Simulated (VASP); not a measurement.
# Sn3Se (Pm-3m) in VASP: notebook, part 3 of 3

VASP 6.6.1. Earlier steps stand in the parts before.

**5. Single point, revPBE**

This run uses another cell than the first one, of 27.54 Å³/atom.

INCAR reads:

```
SYSTEM = Sn3Se
  ALGO = Normal
  EDIFF = 1E-6
  ENCUT = 500
  GGA = RE
  GGA_COMPAT = .False.
  ISIF = 2
  ISMEAR = -1
  LASPH = .True.
  LCHARG = .False.
  LREAL = .False.
  LWAVE = .False.
  NBANDS = 32
  NELM = 120
  PREC = Accurate
  SIGMA = 0.1
```

KPOINTS reads:

```
k-points
0
Gamma
  5 5 5
  0 0 0
```

POSCAR reads:

```
Sn3Se
1.0
    4.7939236517      0.0000000000      0.0000000000
    0.0000000000      4.7939236517      0.0000000000
    0.0000000000      0.0000000000      4.7939236517
Se Sn
1 3
Direct
    0.0000000000      0.0000000000      0.0000000000
    0.0000000000      0.5000000000      0.5000000000
    0.5000000000      0.0000000000      0.5000000000
    0.5000000000      0.5000000000      0.0000000000
```

Potentials or basis: VASP PAW PBE potentials, release 64 (Se, Sn_d).

The run is started by

```console
> cat potpaw_PBE.64/Se/POTCAR potpaw_PBE.64/Sn_d/POTCAR > POTCAR
> mpirun -np 1 vasp_std > vasp.out
```

OUTCAR:

```text
SYSTEM = Sn3Se
   EDIFF = 1E-6
   ENCUT = 500
   GGA = RE
   ISIF = 2
   ISMEAR = -1
   LASPH = .True.
   LREAL = .False.
   NELM = 120
   PREC = Accurate

 ion  position               nearest neighbor table
   1  0.000  0.000  0.000-
   2  0.000  0.500  0.500-   3 3.39   4 3.39   4 3.39   3 3.39   3 3.39   4 3.39   4 3.39   3 3.39

   3  0.500  0.000  0.500-   2 3.39   4 3.39   4 3.39   2 3.39   4 3.39   4 3.39   2 3.39   2 3.39

   4  0.500  0.500  0.000-   2 3.39   3 3.39   2 3.39   3 3.39   3 3.39   3 3.39   2 3.39   2 3.39

  LATTYP: Found a simple cubic cell.
 ALAT       =     4.7939236517

  Lattice vectors:

 A1 = (   4.7939236517,   0.0000000000,   0.0000000000)
 A2 = (   0.0000000000,   4.7939236517,   0.0000000000)
 A3 = (   0.0000000000,   0.0000000000,   4.7939236517)

Analysis of symmetry for initial positions (statically):
=====================================================================
 Subroutine PRICEL returns:
 Original cell was already a primitive cell.

[... 154 lines left out ...]
  free energy    TOTEN  =       -13.64372789 eV

  energy without entropy =      -13.56962359  energy(sigma->0) =      -13.60667574

 E-fermi :   6.9222     XC(G=0):  -9.9560

 val. band max:        6.8312630349   @ k =   0.4000   0.2000   0.2000
 cond. band min:       6.9269671076   @ k =   0.0000   0.0000   0.0000
 fundamental gap:      0.0957040727
 Fermi energy:         6.9222324765

 k-point     1 :       0.0000    0.0000    0.0000
  band No.  band energies     occupation
      1     -14.9130      2.00000
      2     -14.9130      2.00000
      3     -14.9130      2.00000
      4     -14.9041      2.00000
      5     -14.9041      2.00000
      6     -14.8590      2.00000
[... 339 lines left out ...]
     31      12.5487      0.00000
     32      14.3288      0.00000

------------------------ aborting loop because EDIFF is reached ----------------------------------------

  FORCE on cell =-STRESS in cart. coord.  units (eV):
  Direction    XX          YY          ZZ          XY          YZ          ZX
  --------------------------------------------------------------------------------------
  -------------------------------------------------------------------------------------
  Total       -0.0229983     -0.0229983     -0.0229983     -0.0000000      0.0000000     -0.0000000
  in kB       -0.3344508     -0.3344508     -0.3344508     -0.0000000      0.0000000     -0.0000000
  external PRESSURE =      -0.3344508 kB  Pullay stress =       0.0000000 kB

 VOLUME and BASIS-vectors are now :
 -----------------------------------------------------------------------------
  energy-cutoff  :      500.00
  volume of cell :      110.17
      direct lattice vectors                 reciprocal lattice vectors
     4.793923652  0.000000000  0.000000000     0.208597398  0.000000000  0.000000000
     0.000000000  4.793923652  0.000000000     0.000000000  0.208597398  0.000000000
     0.000000000  0.000000000  4.793923652     0.000000000  0.000000000  0.208597398

 POSITION                                       TOTAL-FORCE (eV/Angst)
 -----------------------------------------------------------------------------------
      0.00000      0.00000      0.00000         0.000000      0.000000      0.000000
      0.00000      2.39696      2.39696         0.000000      0.000000      0.000000
      2.39696      0.00000      2.39696         0.000000      0.000000      0.000000
      2.39696      2.39696      0.00000         0.000000      0.000000      0.000000
 -----------------------------------------------------------------------------------
    total drift:                                0.000000      0.000000      0.000000

  FREE ENERGIE OF THE ION-ELECTRON SYSTEM (eV)
  ---------------------------------------------------
  free  energy   TOTEN  =       -13.6437278887 eV

  energy  without entropy=      -13.5696235905  energy(sigma->0) =      -13.60667574
```

OSZICAR:

```text
N       E                     dE             d eps       ncg     rms          rms(c)
DAV:   1     0.448485903907E+03    0.44849E+03   -0.23426E+04   664   0.215E+03
DAV:   2     0.461933961041E+02   -0.40229E+03   -0.39037E+03   640   0.550E+02
DAV:   3    -0.111429387725E+02   -0.57336E+02   -0.55525E+02   752   0.173E+02
DAV:   4    -0.137627218915E+02   -0.26198E+01   -0.26105E+01   720   0.392E+01
DAV:   5    -0.138391642688E+02   -0.76442E-01   -0.76439E-01   824   0.730E+00    0.363E+00
DAV:   6    -0.136534249304E+02    0.18574E+00   -0.28411E-01   832   0.362E+00    0.214E+00
DAV:   7    -0.136460789553E+02    0.73460E-02   -0.91023E-02   840   0.159E+00    0.981E-01
DAV:   8    -0.136436492755E+02    0.24297E-02   -0.99931E-03   832   0.683E-01    0.126E-01
DAV:   9    -0.136436736876E+02   -0.24412E-04   -0.21530E-03   776   0.339E-01    0.491E-02
DAV:  10    -0.136437165397E+02   -0.42852E-04   -0.22955E-04   776   0.122E-01    0.221E-02
DAV:  11    -0.136437304585E+02   -0.13919E-04   -0.29621E-05   768   0.417E-02    0.648E-03
DAV:  12    -0.136437276799E+02    0.27787E-05   -0.60784E-06   808   0.270E-02    0.164E-03
DAV:  13    -0.136437278887E+02   -0.20884E-06   -0.53312E-07   496   0.694E-03
   1 F= -.13643728E+02 E0= -.13606676E+02  d E =-.741043E-01
```

stdout:

```text
POSCAR found type information on POSCAR SeSn
 POSCAR found :  2 types and       4 ions
 scaLAPACK will be used
 -----------------------------------------------------------------------------
|                                                                             |
|                                                                             |
|     You enforced a specific xc type in the INCAR file but a different       |
|     I HOPE YOU KNOW WHAT YOU ARE DOING!                                     |
|                                                                             |
 -----------------------------------------------------------------------------

 LDA part: xc-table for (Slater+PW92), standard interpolation
 POSCAR, INCAR and KPOINTS ok, starting setup
 FFT: planning ... GRIDC
 FFT: planning ... GRID_SOFT
 FFT: planning ... GRID
 WAVECAR not read
 entering main loop
```

It used 27 s of CPU time on 1 thread of Intel(R) Xeon(R) Processor (Emerald Rapids) (shared host).

Results:

```
Free energy            : -13.6437 eV
Pressure               : 0.0 GPa
Band gap on the k mesh : zero (bands 24 and 25 overlap by 1.44 eV)
```

Levels at points of the mesh, in eV from the Fermi level:
| k point | band 22 | band 23 | band 24 | band 25 | band 26 | band 27 |
| --- | --- | --- | --- | --- | --- | --- |
| (0.00, 0.00, 0.00) | -4.11 | 0.00 | 0.00 | 0.00 | 2.28 | 2.28 |

Caveat: the PAW data sets were made with another functional, which shifts forces and pressure a little; spin-orbit coupling is left out, which moves the levels of the heavy elements.

**6. Summary**

```tsv
cell	k mesh	gap on the mesh (eV)	pressure (GPa)
a = 4.810 Å, 4 atoms, atomic positions A	5 × 5 × 5	none	-0.5
a = 5.739 Å, 4 atoms, atomic positions B	4 × 4 × 4	none	0.2
a = 5.713 Å, 4 atoms, atomic positions B	5 × 5 × 5	none	0.0
a = 4.794 Å, 4 atoms, atomic positions A	5 × 5 × 5	none	0.0
```

Alike in all rows: task single point; level revPBE; potentials or basis VASP PAW PBE potentials, release 64 (Se, Sn_d); no spin polarisation; cutoff (eV) 500; smearing fermi-dirac 0.1 eV.

Caveats: the PAW data sets were made with another functional, which shifts forces and pressure a little; spin-orbit coupling is left out, which moves the levels of the heavy elements.

Total energies depend on the potentials used, so only differences within one code and one set of settings carry meaning.

The gap in the log of VASP goes by the Fermi energy; the results here count the filled bands.